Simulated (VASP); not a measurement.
Input of a VASP 6.6.1 run:

Contents of INCAR:

```
ALGO = Normal ; EDIFF = 1E-6
ENCUT = 520 ; GGA = PE
ISIF = 2 ; ISMEAR = -1
LASPH = T ; LCHARG = F
LREAL = F ; LWAVE = F
NBANDS = 13 ; NELM = 100
PREC = Accurate ; SIGMA = 0.05
```

KPOINTS

```
k-points
0
Gamma
  15 15 10
```

Contents of POSCAR:

```
Si2C
1.0
    3.3797266700      0.0000000000      0.0000000000
   -1.6898633400      2.9269291600      0.0000000000
    0.0000000000      0.0000000000      4.6533202500
Si C
2 1
Direct
    0.3196890000      0.6565670000      0.7491440000
    0.3383810000      0.6796170000      0.2388180000
   -0.0098540000     -0.0099810000     -0.0082740000
```

Potentials or basis: VASP PAW PBE potentials, release 64 (Si, C).

Run with:

```console
$ cat potpaw_PBE.64/Si/POTCAR potpaw_PBE.64/C/POTCAR > POTCAR
$ mpirun -np 1 vasp_std > vasp.out
```

Task: Predict the largest force.

Result: 1.190 eV/Å.

Task: Predict the pressure.

Result: -11.9 GPa.

Task: Estimate the band gap on the k mesh.

Result: Zero (bands 6 and 7 overlap by 2.95 eV).

Forces on the atoms (eV/Å):
```
Si  -0.050 -0.186 -1.126
Si   0.052  0.108  1.183
C   -0.002  0.078 -0.058
```

Caveat: the stress differs along the axes, from -24 to 11 GPa; forces of over 1 eV/Å act on the atoms, so gaps and moduli don't describe the material at rest.

Run time: the PBE single point behind this (3 atoms in its input) took 3.9 min of wall time on one MPI rank of Intel Xeon 6975P-C (Granite Rapids). The host was shared, so the time is rough.
